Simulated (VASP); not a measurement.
# InB (R-3m) in VASP: further runs

InB is run at these levels: PBE; tasks: single point.

All numbers are computed with VASP 6.6.1; they aren't measurements. Logs are shortened: lines on timing, memory, paths and dates and some standing lists are left out, and cuts for length are marked.

### 1 The cell of the first run

Symmetry: R-3m, No. 166, trigonal system. Conventional cell: a = 2.784 Å, b = 2.784 Å, c = 13.303 Å, α = 90.00°, β = 90.00°, γ = 120.00°. Within 3.6 Å of In (site symmetry -3m) lie 6 B at 2.74 Å and 6 In at 2.78 Å. Within 3.6 Å of B (site symmetry -3m) lie 6 In at 2.74 Å and 6 B at 2.78 Å.

### 2 Single point, PBE

File INCAR:

```
SYSTEM = InB
ALGO = Normal
EDIFF = 1E-6
ENCUT = 500
GGA = PE
GGA_COMPAT = .FALSE.
ISIF = 2
ISMEAR = 0
LASPH = .TRUE.
LCHARG = .FALSE.
LREAL = .FALSE.
LWAVE = .FALSE.
NBANDS = 15
NELM = 120
PREC = Accurate
SIGMA = 0.1
```

File KPOINTS:

```
k-points
0
G
  6 6 6
  0 0 0
```

File POSCAR:

```
InB
1.0
    1.3921753069      0.8037727882      4.4343361626
   -1.3921753069      0.8037727882      4.4343361626
    0.0000000000     -1.6075455763      4.4343361626
In B
1 1
Direct
    0.0000000000      0.0000000000      0.0000000000
    0.5000000000      0.5000000000      0.5000000000
```

Potentials or basis: VASP PAW PBE potentials, release 64 (In_d, B).

The run is started by

```sh
$ cat potpaw_PBE.64/In_d/POTCAR potpaw_PBE.64/B/POTCAR > POTCAR
$ mpirun -np 1 vasp_std > vasp.out
```

OUTCAR:

```text
SYSTEM = InB
   EDIFF = 1E-6
   ENCUT = 500
   GGA = PE
   ISIF = 2
   ISMEAR = 0
   LASPH = .TRUE.
   LREAL = .FALSE.
   NELM = 120
   PREC = Accurate

 ion  position               nearest neighbor table
   1  0.000  0.000  0.000-   2 2.74   2 2.74   2 2.74   2 2.74   2 2.74   2 2.74
   2  0.500  0.500  0.500-   1 2.74   1 2.74   1 2.74   1 2.74   1 2.74   1 2.74

  LATTYP: Found a trigonal (rhomboedric) cell.
 ALAT       =     4.7167297976
 COS(alpha) =     0.8257648184

  Lattice vectors:

 A1 = (   1.3921753069,   0.8037727882,   4.4343361626)
 A2 = (  -1.3921753069,   0.8037727882,   4.4343361626)
 A3 = (   0.0000000000,  -1.6075455763,   4.4343361626)

Analysis of symmetry for initial positions (statically):
=====================================================================
 Subroutine PRICEL returns:
 Original cell was already a primitive cell.

 Routine SETGRP: Setting up the symmetry group for a
 trigonal (rhombohedral) supercell.

 Subroutine GETGRP returns: Found 12 space group operations
 (whereof 12 operations were pure point group operations)
 out of a pool of 12 trial point group operations.

The static configuration has the point symmetry D_3d.

Analysis of symmetry for dynamics (positions and initial velocities):
=====================================================================
 Subroutine PRICEL returns:
 Original cell was already a primitive cell.

 Routine SETGRP: Setting up the symmetry group for a
 trigonal (rhombohedral) supercell.

 Subroutine GETGRP returns: Found 12 space group operations
 (whereof 12 operations were pure point group operations)
 out of a pool of 12 trial point group operations.

The dynamic configuration has the point symmetry D_3d.

 Subroutine INISYM returns: Found 12 space group operations
 (whereof 12 operations are pure point group operations),
 and found     1 'primitive' translations

----------------------------------------------------------------------------------------

                                     Primitive cell

  volume of cell :      29.7719

  direct lattice vectors                    reciprocal lattice vectors
     1.392175307  0.803772788  4.434336163     0.359150171  0.207355448  0.075170966
    -1.392175307  0.803772788  4.434336163    -0.359150171  0.207355448  0.075170966
     0.000000000 -1.607545576  4.434336163     0.000000000 -0.414710896  0.075170966

  length of vectors
     4.716729798  4.716729798  4.716729798     0.421468625  0.421468625  0.421468625

  position of ions in fractional coordinates (direct lattice)
     0.000000000  0.000000000  0.000000000
     0.500000000  0.500000000  0.500000000

  ion indices of the primitive-cell ions
   primitive index   ion index
                 1           1
                 2           2

----------------------------------------------------------------------------------------

 KPOINTS: k-points

Automatic generation of k-mesh.
 Grid dimensions read from file:
 generate k-points for:    6    6    6

 Generating k-lattice:

  Cartesian coordinates                     Fractional coordinates (reciprocal lattice)
     0.059858362  0.034559241  0.012528494     0.166666667 -0.000000000  0.000000000
    -0.059858362  0.034559241  0.012528494    -0.000000000  0.166666667  0.000000000
     0.000000000 -0.069118483  0.012528494     0.000000000  0.000000000  0.166666667

  Length of vectors
     0.070244771  0.070244771  0.070244771

  Shift w.r.t. Gamma in fractional coordinates (k-lattice)
     0.000000000  0.000000000  0.000000000

 Subroutine IBZKPT returns following result:
 ===========================================

 Found     32 irreducible k-points:

 Following reciprocal coordinates:
            Coordinates               Weight
  0.000000  0.000000  0.000000      1.000000
  0.166667 -0.000000  0.000000      6.000000
  0.333333 -0.000000  0.000000      6.000000
  0.500000 -0.000000  0.000000      3.000000
  0.166667  0.166667  0.000000      6.000000
  0.333333  0.166667  0.000000     12.000000
[... 16 lines left out ...]
  0.500000  0.500000  0.166667      6.000000
 -0.333333  0.500000  0.166667     12.000000
 [... further k-points ...]
   k-points           NKPTS =     32   k-points in BZ     NKDIM =     32   number of bands    NBANDS=     15
   number of dos      NEDOS =    301   number of ions     NIONS =      2
   total plane-waves  NPLWV =  46656
   dimension x,y,z NGX =    36 NGY =   36 NGZ =   36
   dimension x,y,z NGXF=    72 NGYF=   72 NGZF=   72
   ions per type =               1   1
   NGX,Y,Z   is equivalent  to a cutoff of  12.69, 12.69, 12.69 a.u.
   NGXF,Y,Z  is equivalent  to a cutoff of  25.38, 25.38, 25.38 a.u.
 SYSTEM =  InB
   PREC   = accura    normal or accurate (medium, high low for compatibility)
   ISTART =      0    job   : 0-new  1-cont  2-samecut
   ICHARG =      2    charge: 1-file 2-atom 10-const
   ISPIN  =      1    spin polarized calculation?
   LNONCOLLINEAR =      F non collinear calculations
   LSORBIT =      F    spin-orbit coupling
   LASPH  =      T    aspherical Exc in radial PAW
   ENCUT  =  500.0 eV  36.75 Ry    6.06 a.u.   8.60  8.60  8.60*2*pi/ulx,y,z
   NELM   =    120;   NELMIN=  2; NELMDL= -5     # of ELM steps
   EDIFF  = 0.1E-05   stopping-criterion for ELM
   LREAL  =      F    real-space projection
   EDIFFG = 0.1E-04   stopping-criterion for IOM
   NSW    =      0    number of steps for IOM
   IBRION =     -1    ionic relax: 0-MD 1-quasi-New 2-CG
   NFREE  =      0    steps in history (QN), initial steepest desc. (CG)
   ISIF   =      2    stress and relaxation
   ISYM   =      2    0-nonsym 1-usesym 2-fastsym
   POTIM  = 0.5000    time-step for ionic-motion
   TEBEG  =    0.0;   TEEND  =   0.0 temperature during run
   PSTRESS=    0.0 pullay stress
   NELECT =      16.0000    total number of electrons
   NUPDOWN=      -1.0000    fix difference up-down
   EMIN   =  10.00;   EMAX   =-10.00  energy-range for DOS
   EFERMI =   0.00;   METHOD = LEGACY
   ISMEAR =     0;   SIGMA  =   0.10  broadening in eV -4-tet -1-fermi 0-gaus
   EFERMI_NEDOS =   21; number of points for ismear=-14 and -15
   IALGO  =     38    algorithm
   IMIX   =      4    mixing-type and parameters
     AMIX     =   0.40;   BMIX     =  1.00
     AMIX_MAG =   1.60;   BMIX_MAG =  1.00
  volume/ion in A,a.u.               =      14.89       100.46
  Fermi-wavevector in a.u.,A,eV,Ry     =   1.331003  2.515232 24.103670  1.771570
  Thomas-Fermi vector in A             =   2.460047
   LORBIT       =      0    0 simple, 1 ext, 2 COOP (PROOUT), +10 PAW based schemes
   GGA     = PE    functional components
   LHFCALC =     F    Hartree Fock is set to
   AEXX    =    0.0000 exact exchange contribution
   IVDW    =     0    specifies the selected vdW correction
   LEPSILON=     F    determine dielectric tensor
   LRPA    =     F    only Hartree local field effects (RPA)
 non-spin polarized calculation
 Gauss-broadening in eV      SIGMA  =   0.10
  energy-cutoff  :      500.00
  volume of cell :       29.77
 maximum number of plane-waves:       764
 NGX is ok and might be reduce to    36

 number of electron      16.0000000 magnetization

 Free energy of the ion-electron system (eV)
  ---------------------------------------------------
  ext. energy  EPLUGINS =         0.00000000
  ---------------------------------------------------
  free energy    TOTEN  =        -5.53891284 eV

  energy without entropy =       -5.53232235  energy(sigma->0) =       -5.53561759

 E-fermi :   8.9372     XC(G=0): -11.3909

 val. band max:        8.9179301401   @ k =  -0.3333   0.1667  -0.0000
 cond. band min:       8.9414149685   @ k =  -0.1667   0.1667   0.1667
 fundamental gap:      0.0234848284
 Fermi energy:         8.9372009776

 k-point     1 :       0.0000    0.0000    0.0000
  band No.  band energies     occupation
      1      -6.9631      2.00000
      2      -6.6851      2.00000
      3      -6.6851      2.00000
      4      -5.8819      2.00000
      5      -5.8819      2.00000
      6      -3.4146      2.00000
      7       4.0463      2.00000
      8       4.8116      2.00000
      9      14.6941      0.00000
     10      14.6941      0.00000
     11      19.2081      0.00000
     12      23.1761      0.00000
     13      25.0866      0.00000
     14      25.7598      0.00000
     15      25.7599      0.00000

 k-point     2 :       0.1667   -0.0000    0.0000
  band No.  band energies     occupation
      1      -6.8961      2.00000
      2      -6.6202      2.00000
      3      -6.4316      2.00000
      4      -6.1054      2.00000
      5      -5.9236      2.00000
      6      -2.6882      2.00000
      7       4.2894      2.00000
      8       5.9619      2.00000
      9      12.5900      0.00000
     10      14.1171      0.00000
     11      17.7258      0.00000
     12      20.6974      0.00000
     13      22.1359      0.00000
     14      22.6941      0.00000
     15      23.9487      0.00000

 k-point     3 :       0.3333   -0.0000    0.0000
  band No.  band energies     occupation
      1      -7.1744      2.00000
      2      -6.5036      2.00000
      3      -6.1382      2.00000
      4      -6.0062      2.00000
      5      -5.8917      2.00000
      6      -0.3976      2.00000
      7       5.5379      2.00000
      8       8.0577      2.00000
      9       8.7859      1.96761
     10      12.9870      0.00000
     11      13.2081      0.00000
     12      17.5284      0.00000
     13      18.8839      0.00000
     14      20.4720      0.00000
     15      22.4692      0.00000

 k-point     4 :       0.5000   -0.0000    0.0000
  band No.  band energies     occupation
      1      -7.3217      2.00000
      2      -6.6832      2.00000
      3      -6.0472      2.00000
      4      -5.9122      2.00000
      5      -5.6028      2.00000
      6       2.7087      2.00000
      7       4.1729      2.00000
      8       7.8631      2.00000
      9       8.5023      2.00000
     10      12.6193      0.00000
     11      12.8367      0.00000
     12      13.8639      0.00000
     13      17.6407      0.00000
     14      19.5902      0.00000
     15      21.9540      0.00000
[... 307 lines left out ...]
 k-point    22 :      -0.1667    0.3333    0.1667
  band No.  band energies     occupation
      1      -6.9957      2.00000
      2      -6.5868      2.00000
      3      -6.1563      2.00000
      4      -6.1062      2.00000
      5      -5.8068      2.00000
      6       1.8703      2.00000
      7       6.8331      2.00000
      8       7.2733      2.00000
      9       9.2477      0.00001
     10      10.0286      0.00000
     11      10.8232      0.00000
     12      15.0085      0.00000
     13      18.3523      0.00000
     14      22.2796      0.00000
     15      22.7886      0.00000

 k-point    23 :       0.5000    0.5000    0.1667
  band No.  band energies     occupation
      1      -7.1756      2.00000
      2      -6.5304      2.00000
      3      -6.1055      2.00000
      4      -5.9993      2.00000
      5      -5.8921      2.00000
      6       0.6896      2.00000
      7       2.4512      2.00000
      8       8.3652      2.00000
      9      11.4900      0.00000
     10      12.7402      0.00000
     11      13.3212      0.00000
     12      17.7298      0.00000
     13      19.9756      0.00000
     14      20.6244      0.00000
     15      21.7347      0.00000

 k-point    24 :      -0.3333    0.5000    0.1667
  band No.  band energies     occupation
      1      -6.9968      2.00000
      2      -6.6009      2.00000
      3      -6.1519      2.00000
      4      -6.1052      2.00000
      5      -5.7877      2.00000
      6       3.3012      2.00000
      7       3.9667      2.00000
      8       6.4078      2.00000
      9       9.5772      0.00000
     10      10.8900      0.00000
     11      13.1500      0.00000
     12      16.0644      0.00000
     13      18.4850      0.00000
     14      20.3961      0.00000
     15      21.6961      0.00000

 [... further k-points ...]

------------------------ aborting loop because EDIFF is reached ----------------------------------------

  FORCE on cell =-STRESS in cart. coord.  units (eV):
  Direction    XX          YY          ZZ          XY          YZ          ZX
  --------------------------------------------------------------------------------------
  -------------------------------------------------------------------------------------
  Total        3.5740612      3.5740612      0.9123214      0.0000000      0.0000000      0.0000000
  in kB      192.3381683    192.3381683     49.0965948      0.0000000      0.0000000      0.0000000
  external PRESSURE =     144.5909771 kB  Pullay stress =       0.0000000 kB

 VOLUME and BASIS-vectors are now :
 -----------------------------------------------------------------------------
  energy-cutoff  :      500.00
  volume of cell :       29.77
      direct lattice vectors                 reciprocal lattice vectors
     1.392175307  0.803772788  4.434336163     0.359150171  0.207355448  0.075170966
    -1.392175307  0.803772788  4.434336163    -0.359150171  0.207355448  0.075170966
     0.000000000 -1.607545576  4.434336163     0.000000000 -0.414710896  0.075170966

 POSITION                                       TOTAL-FORCE (eV/Angst)
 -----------------------------------------------------------------------------------
      0.00000      0.00000      0.00000        -0.000000     -0.000000      0.000000
      0.00000      0.00000      6.65150         0.000000      0.000000     -0.000000
 -----------------------------------------------------------------------------------
    total drift:                                0.000000      0.000000     -0.000000

  FREE ENERGIE OF THE ION-ELECTRON SYSTEM (eV)
  ---------------------------------------------------
  free  energy   TOTEN  =        -5.5389128358 eV

  energy  without entropy=       -5.5323223474  energy(sigma->0) =       -5.53561759
```

Wall time 14 s (1 thread of Intel Xeon 8481C, shared host); peak memory 0.2 GiB.

Results:

```
Free energy            : -5.5389 eV
Pressure               : 14.5 GPa
Band gap on the k mesh : zero (bands 8 and 9 overlap by 4.84 eV)
```

Caveat: the k points lie up to 0.44 Å⁻¹ apart, too coarse for converged energies and pressures of a metal; spin-orbit coupling is left out, which moves the levels of the heavy elements.

### 3 Single point, PBE

This run uses another cell than the first one, of 15.79 Å³/atom.

File INCAR:

```
SYSTEM = InB
ALGO = Normal
EDIFF = 1E-6
ENCUT = 500
GGA = PE
GGA_COMPAT = .False.
ISIF = 2
ISMEAR = 0
LASPH = .True.
LCHARG = .False.
LREAL = .False.
LWAVE = .False.
NBANDS = 15
NELM = 120
PREC = Accurate
SIGMA = 0.1
```

File KPOINTS:

```
k-points
0
Gamma
  6 6 6
  0 0 0
```

File POSCAR:

```
InB
1.0
    1.6829845393      0.9716715768      3.2190680180
   -1.6829845393      0.9716715768      3.2190680180
    0.0000000000     -1.9433431537      3.2190680180
In B
1 1
Direct
    0.0000000000      0.0000000000      0.0000000000
    0.5000000000      0.5000000000      0.5000000000
```

Potentials or basis: VASP PAW PBE potentials, release 64 (In_d, B).

The run is started by

```sh
$ cat potpaw_PBE.64/In_d/POTCAR potpaw_PBE.64/B/POTCAR > POTCAR
$ mpirun -np 1 vasp_std > vasp.out
```

Run time: 13 s. Hardware: 1 thread of Intel Xeon 8481C, shared host; peak memory 0.16 GiB.

The run converged. Its results:

```yaml
Free_energy: -6.9408 eV
Pressure: -0.1 GPa
Band_gap_on_the_k_mesh: zero (bands 8 and 9 overlap by 4.83 eV)
```

Stress tensor (GPa, compression positive):
```
-0.01  0.00  0.00
 0.00 -0.01  0.00
 0.00  0.00 -0.15
```

Levels at points of the mesh, in eV from the Fermi level:
```
           k point  band 4  band 5  band 6  band 7  band 8  band 9  band 10  band 11  band 12  band 13
(0.00, 0.00, 0.00)  -14.15  -14.15  -11.31   -0.01    2.25    2.25     4.47    10.01    10.30    11.94
(0.50, 0.00, 0.00)  -14.07  -14.00   -7.11   -5.99    1.57    2.31     3.61     6.18     6.26     7.87
(0.50, 0.50, 0.00)  -13.99  -13.99   -5.54   -4.76   -1.94   -0.24     0.16     6.23    10.16    12.07
(0.50, 0.50, 0.50)  -14.08  -14.08   -8.02   -7.40    2.88    2.88     6.88     7.69     7.69     8.96
```

Caveat: the k points lie up to 0.38 Å⁻¹ apart, too coarse for converged energies and pressures of a metal; spin-orbit coupling is left out, which moves the levels of the heavy elements.

The gap in the log of VASP goes by the Fermi energy; the results here count the filled bands.